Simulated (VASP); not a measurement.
# Zr3Ti (I4/mmm) in VASP: further runs

The runs below take Zr3Ti through single point, relaxation of cell and atoms, with PBE.

Program: VASP 6.6.1. These are calculated values, not measurements. Logs are shortened: lines on timing, memory, paths and dates and some standing lists are left out, and cuts for length are marked.

**1. The cell of the first run**

It takes space group I4/mmm (No. 139, tetragonal). The conventional cell has a = 4.421 Å, b = 4.421 Å, c = 8.898 Å, α = 90.00°, β = 90.00°, γ = 90.00°. Within 4.1 Å of Zr (site symmetry 4/mmm) lie 4 Ti at 3.13 Å and 8 Zr at 3.14 Å. Zr (site symmetry -4m2) has 8 Zr at 3.13 to 3.14 Å and 4 Ti at 3.14 Å within 4.1 Å. Within 4.1 Å of Ti (site symmetry 4/mmm) lie 12 Zr at 3.13 to 3.14 Å.

**2. Single point, PBE**

INCAR reads:

```
SYSTEM = Zr3Ti
PREC     = Accurate       ! precision mode
ENCUT    = 520            ! plane-wave cutoff, eV
EDIFF    = 1E-6           ! SCF threshold, eV
ISMEAR   = 0              ! smearing method
SIGMA    = 0.1            ! smearing width, eV
LREAL    = .FALSE.        ! projectors in reciprocal space
LASPH    = .TRUE.         ! aspherical terms in the spheres
NELM     = 60             ! most SCF steps
ALGO     = Normal         ! electronic algorithm
ISIF     = 2              ! what is computed and relaxed
LWAVE    = .FALSE.        ! write WAVECAR
LCHARG   = .FALSE.        ! write CHGCAR
GGA      = PE             ! functional
NBANDS   = 32             ! bands
```

KPOINTS reads:

```
regular mesh
0
G
  6 6 6
  0 0 0
```

POSCAR reads:

```
Zr3Ti
1.0
   -2.2104677164      2.2104677164      4.4487560802
    2.2104677164     -2.2104677164      4.4487560802
    2.2104677164      2.2104677164     -4.4487560802
Zr Ti
3 1
Direct
    0.5000000000      0.5000000000      0.0000000000
    0.2500000000      0.7500000000      0.5000000000
    0.7500000000      0.2500000000      0.5000000000
    0.0000000000      0.0000000000      0.0000000000
```

Potentials or basis: VASP PAW PBE potentials, release 64 (Zr_sv, Ti_sv).

Launch:

```sh
> cat potpaw_PBE.64/Zr_sv/POTCAR potpaw_PBE.64/Ti_sv/POTCAR > POTCAR
> mpirun -np 1 vasp_std > vasp.out
```

OUTCAR:

```text
SYSTEM = Zr3Ti
   PREC = Accurate
   ENCUT = 520
   EDIFF = 1E-6
   ISMEAR = 0
   LREAL = .FALSE.
   LASPH = .TRUE.
   NELM = 60
   ISIF = 2
   GGA = PE

 ion  position               nearest neighbor table
   1  0.500  0.500  0.000-   4 3.13   4 3.13   4 3.13   4 3.13   3 3.14   2 3.14   3 3.14   3 3.14
                             2 3.14   2 3.14   3 3.14   2 3.14
   2  0.250  0.750  0.500-   3 3.13   3 3.13   3 3.13   3 3.13   4 3.14   1 3.14   4 3.14   1 3.14
                             4 3.14   4 3.14   1 3.14   1 3.14
   3  0.750  0.250  0.500-   2 3.13   2 3.13   2 3.13   2 3.13   4 3.14   1 3.14   4 3.14   4 3.14
                             1 3.14   1 3.14   4 3.14   1 3.14
   4  0.000  0.000  0.000-   1 3.13   1 3.13   1 3.13   1 3.13   3 3.14   2 3.14   3 3.14   2 3.14
                             3 3.14   3 3.14   2 3.14   2 3.14

  LATTYP: Found a body centered tetragonal cell.
 ALAT       =     4.4209354328
 C/A-ratio  =     2.0125858646

  Lattice vectors:

 A1 = (  -2.2104677164,   2.2104677164,   4.4487560802)
 A2 = (   2.2104677164,  -2.2104677164,   4.4487560802)
 A3 = (   2.2104677164,   2.2104677164,  -4.4487560802)

Analysis of symmetry for initial positions (statically):
=====================================================================
 Subroutine PRICEL returns:
 Original cell was already a primitive cell.

 Routine SETGRP: Setting up the symmetry group for a
 body centered tetragonal supercell.

 Subroutine GETGRP returns: Found 16 space group operations
 (whereof 16 operations were pure point group operations)
 out of a pool of 16 trial point group operations.

The static configuration has the point symmetry D_4h.

Analysis of symmetry for dynamics (positions and initial velocities):
=====================================================================
 Subroutine PRICEL returns:
 Original cell was already a primitive cell.

 Routine SETGRP: Setting up the symmetry group for a
 body centered tetragonal supercell.

 Subroutine GETGRP returns: Found 16 space group operations
 (whereof 16 operations were pure point group operations)
 out of a pool of 16 trial point group operations.

The dynamic configuration has the point symmetry D_4h.

 Subroutine INISYM returns: Found 16 space group operations
 (whereof 16 operations are pure point group operations),
 and found     1 'primitive' translations

----------------------------------------------------------------------------------------

                                     Primitive cell

  volume of cell :      86.9495

  direct lattice vectors                    reciprocal lattice vectors
    -2.210467716  2.210467716  4.448756080     0.000000000  0.226196472  0.112390967
     2.210467716 -2.210467716  4.448756080     0.226196472  0.000000000  0.112390967
     2.210467716  2.210467716 -4.448756080     0.226196472  0.226196472  0.000000000

  length of vectors
     5.437257186  5.437257186  5.437257186     0.252579836  0.252579836  0.319890119

  position of ions in fractional coordinates (direct lattice)
     0.500000000  0.500000000  0.000000000
     0.250000000  0.750000000  0.500000000
     0.750000000  0.250000000  0.500000000
     0.000000000  0.000000000  0.000000000

  ion indices of the primitive-cell ions
   primitive index   ion index
                 1           1
                 2           2
                 3           3
                 4           4

----------------------------------------------------------------------------------------

 KPOINTS: regular mesh

Automatic generation of k-mesh.
 Grid dimensions read from file:
 generate k-points for:    6    6    6

 Generating k-lattice:

  Cartesian coordinates                     Fractional coordinates (reciprocal lattice)
     0.000000000  0.037699412  0.018731828     0.166666667 -0.000000000  0.000000000
     0.037699412  0.000000000  0.018731828    -0.000000000  0.166666667  0.000000000
     0.037699412  0.037699412  0.000000000     0.000000000  0.000000000  0.166666667

  Length of vectors
     0.042096639  0.042096639  0.053315020

  Shift w.r.t. Gamma in fractional coordinates (k-lattice)
     0.000000000  0.000000000  0.000000000

 Subroutine IBZKPT returns following result:
 ===========================================

 Found     30 irreducible k-points:

 Following reciprocal coordinates:
            Coordinates               Weight
  0.000000  0.000000  0.000000      1.000000
  0.166667  0.000000 -0.000000      8.000000
  0.333333  0.000000  0.000000      8.000000
  0.500000  0.000000 -0.000000      4.000000
  0.166667  0.166667  0.000000      8.000000
  0.333333  0.166667  0.000000     16.000000
[... 16 lines left out ...]
 -0.333333 -0.333333  0.166667      8.000000
 -0.166667 -0.333333  0.166667      8.000000
 [... further k-points ...]
   k-points           NKPTS =     30   k-points in BZ     NKDIM =     30   number of bands    NBANDS=     32
   number of dos      NEDOS =    301   number of ions     NIONS =      4
   total plane-waves  NPLWV =  64000
   dimension x,y,z NGX =    40 NGY =   40 NGZ =   40
   dimension x,y,z NGXF=    80 NGYF=   80 NGZF=   80
   ions per type =               3   1
   NGX,Y,Z   is equivalent  to a cutoff of  12.23, 12.23, 12.23 a.u.
   NGXF,Y,Z  is equivalent  to a cutoff of  24.46, 24.46, 24.46 a.u.
 SYSTEM =  Zr3Ti
   PREC   = accura    normal or accurate (medium, high low for compatibility)
   ISTART =      0    job   : 0-new  1-cont  2-samecut
   ICHARG =      2    charge: 1-file 2-atom 10-const
   ISPIN  =      1    spin polarized calculation?
   LNONCOLLINEAR =      F non collinear calculations
   LSORBIT =      F    spin-orbit coupling
   LASPH  =      T    aspherical Exc in radial PAW
   ENCUT  =  520.0 eV  38.22 Ry    6.18 a.u.  10.11 10.11 10.11*2*pi/ulx,y,z
   NELM   =     60;   NELMIN=  2; NELMDL= -5     # of ELM steps
   EDIFF  = 0.1E-05   stopping-criterion for ELM
   LREAL  =      F    real-space projection
   EDIFFG = 0.1E-04   stopping-criterion for IOM
   NSW    =      0    number of steps for IOM
   IBRION =     -1    ionic relax: 0-MD 1-quasi-New 2-CG
   NFREE  =      0    steps in history (QN), initial steepest desc. (CG)
   ISIF   =      2    stress and relaxation
   ISYM   =      2    0-nonsym 1-usesym 2-fastsym
   POTIM  = 0.5000    time-step for ionic-motion
   TEBEG  =    0.0;   TEEND  =   0.0 temperature during run
   PSTRESS=    0.0 pullay stress
   NELECT =      48.0000    total number of electrons
   NUPDOWN=      -1.0000    fix difference up-down
   EMIN   =  10.00;   EMAX   =-10.00  energy-range for DOS
   EFERMI =   0.00;   METHOD = LEGACY
   ISMEAR =     0;   SIGMA  =   0.10  broadening in eV -4-tet -1-fermi 0-gaus
   EFERMI_NEDOS =   21; number of points for ismear=-14 and -15
   IALGO  =     38    algorithm
   IMIX   =      4    mixing-type and parameters
     AMIX     =   0.40;   BMIX     =  1.00
     AMIX_MAG =   1.60;   BMIX_MAG =  1.00
  volume/ion in A,a.u.               =      21.74       146.69
  Fermi-wavevector in a.u.,A,eV,Ry     =   1.342970  2.537845 24.539033  1.803568
  Thomas-Fermi vector in A             =   2.471081
   LORBIT       =      0    0 simple, 1 ext, 2 COOP (PROOUT), +10 PAW based schemes
   GGA     = PE    functional components
   LHFCALC =     F    Hartree Fock is set to
   AEXX    =    0.0000 exact exchange contribution
   IVDW    =     0    specifies the selected vdW correction
   LEPSILON=     F    determine dielectric tensor
   LRPA    =     F    only Hartree local field effects (RPA)
 non-spin polarized calculation
 Gauss-broadening in eV      SIGMA  =   0.10
  energy-cutoff  :      520.00
  volume of cell :       86.95
 maximum number of plane-waves:      2373
   NGX = 21   NGY = 21   NGZ = 21

 number of electron      47.9999999 magnetization

 Free energy of the ion-electron system (eV)
  ---------------------------------------------------
  ext. energy  EPLUGINS =         0.00000000
  ---------------------------------------------------
  free energy    TOTEN  =       -33.13609879 eV

  energy without entropy =      -33.10900481  energy(sigma->0) =      -33.12255180

 E-fermi :   8.7628     XC(G=0): -11.1789

 val. band max:        8.7544852192   @ k =   0.5000   0.5000   0.1667
 cond. band min:       8.7748471879   @ k =   0.5000   0.1667  -0.0000
 fundamental gap:      0.0203619687
 Fermi energy:         8.7627591433

 k-point     1 :       0.0000    0.0000    0.0000
  band No.  band energies     occupation
      1     -48.1552      2.00000
      2     -39.7958      2.00000
      3     -39.6194      2.00000
      4     -39.6036      2.00000
      5     -24.4073      2.00000
      6     -24.4073      2.00000
[... 24 lines left out ...]
     31      11.6119      0.00000
     32      11.6986      0.00000

 k-point     2 :       0.1667    0.0000   -0.0000
  band No.  band energies     occupation
      1     -48.1552      2.00000
      2     -39.7826      2.00000
      3     -39.6245      2.00000
      4     -39.6119      2.00000
      5     -24.4078      2.00000
      6     -24.4069      2.00000
[... 24 lines left out ...]
     31      11.3905      0.00000
     32      11.8228      0.00000

 k-point     3 :       0.3333    0.0000    0.0000
  band No.  band energies     occupation
      1     -48.1550      2.00000
      2     -39.7487      2.00000
      3     -39.6434      2.00000
      4     -39.6272      2.00000
      5     -24.4085      2.00000
      6     -24.4062      2.00000
[... 24 lines left out ...]
     31      11.2916      0.00000
     32      11.6096      0.00000

 k-point     4 :       0.5000    0.0000   -0.0000
  band No.  band energies     occupation
      1     -48.1550      2.00000
      2     -39.7207      2.00000
      3     -39.6668      2.00000
      4     -39.6321      2.00000
      5     -24.4089      2.00000
      6     -24.4058      2.00000
[... 654 lines left out ...]
     31      11.4312      0.00000
     32      11.8587      0.00000

 k-point    23 :      -0.3333   -0.3333    0.1667
  band No.  band energies     occupation
      1     -48.1551      2.00000
      2     -39.7398      2.00000
      3     -39.6605      2.00000
      4     -39.6197      2.00000
      5     -24.4089      2.00000
      6     -24.4073      2.00000
[... 24 lines left out ...]
     31      11.1882      0.00000
     32      11.8871      0.00000

 k-point    24 :      -0.1667   -0.3333    0.1667
  band No.  band energies     occupation
      1     -48.1551      2.00000
      2     -39.7630      2.00000
      3     -39.6449      2.00000
      4     -39.6119      2.00000
      5     -24.4081      2.00000
      6     -24.4073      2.00000
[... 24 lines left out ...]
     31      11.5118      0.00000
     32      12.1037      0.00000

 [... further k-points ...]

------------------------ aborting loop because EDIFF is reached ----------------------------------------

  FORCE on cell =-STRESS in cart. coord.  units (eV):
  Direction    XX          YY          ZZ          XY          YZ          ZX
  --------------------------------------------------------------------------------------
  -------------------------------------------------------------------------------------
  Total        0.0158541      0.0158541     -0.0169685      0.0000000     -0.0000000      0.0000000
  in kB        0.2921363      0.2921363     -0.3126709      0.0000000     -0.0000000      0.0000000
  external PRESSURE =       0.0905339 kB  Pullay stress =       0.0000000 kB

 VOLUME and BASIS-vectors are now :
 -----------------------------------------------------------------------------
  energy-cutoff  :      520.00
  volume of cell :       86.95
      direct lattice vectors                 reciprocal lattice vectors
    -2.210467716  2.210467716  4.448756080     0.000000000  0.226196472  0.112390967
     2.210467716 -2.210467716  4.448756080     0.226196472  0.000000000  0.112390967
     2.210467716  2.210467716 -4.448756080     0.226196472  0.226196472  0.000000000

 POSITION                                       TOTAL-FORCE (eV/Angst)
 -----------------------------------------------------------------------------------
      0.00000      0.00000      4.44876         0.000000     -0.000000      0.000000
      2.21047      0.00000      2.22438        -0.000000      0.000000      0.000000
      0.00000      2.21047      2.22438        -0.000000     -0.000000     -0.000000
      0.00000      0.00000      0.00000         0.000000     -0.000000      0.000000
 -----------------------------------------------------------------------------------
    total drift:                               -0.000000     -0.000000      0.000000

  FREE ENERGIE OF THE ION-ELECTRON SYSTEM (eV)
  ---------------------------------------------------
  free  energy   TOTEN  =       -33.1360987922 eV

  energy  without entropy=      -33.1090048117  energy(sigma->0) =      -33.12255180
```

Wall time 3.9 min (1 thread of Intel Xeon 8259CL, shared host); peak memory 0.28 GiB.

What came out:

```
Free energy            : -33.1361 eV
Pressure               : 0.0 GPa
Band gap on the k mesh : zero (bands 24 and 25 overlap by 1.02 eV)
```

Levels at points of the mesh, in eV from the Fermi level:
```tsv
k point	band 21	band 22	band 23	band 24	band 25	band 26	band 27	band 28
(0.00, 0.00, 0.00)	-1.42	-0.54	-0.54	-0.22	-0.22	0.86	0.94	0.94
(0.50, 0.00, 0.00)	-1.02	-0.83	-0.72	-0.52	-0.43	-0.17	0.53	0.72
(0.50, 0.50, 0.00)	-0.58	-0.27	-0.18	-0.10	0.65	0.75	0.80	0.81
(0.50, 0.50, 0.50)	-2.06	-2.06	-0.96	-0.71	0.99	1.34	1.93	1.93
```

(Part 1 of 2 ends here.)

The gap in the log of VASP goes by the Fermi energy; the results here count the filled bands.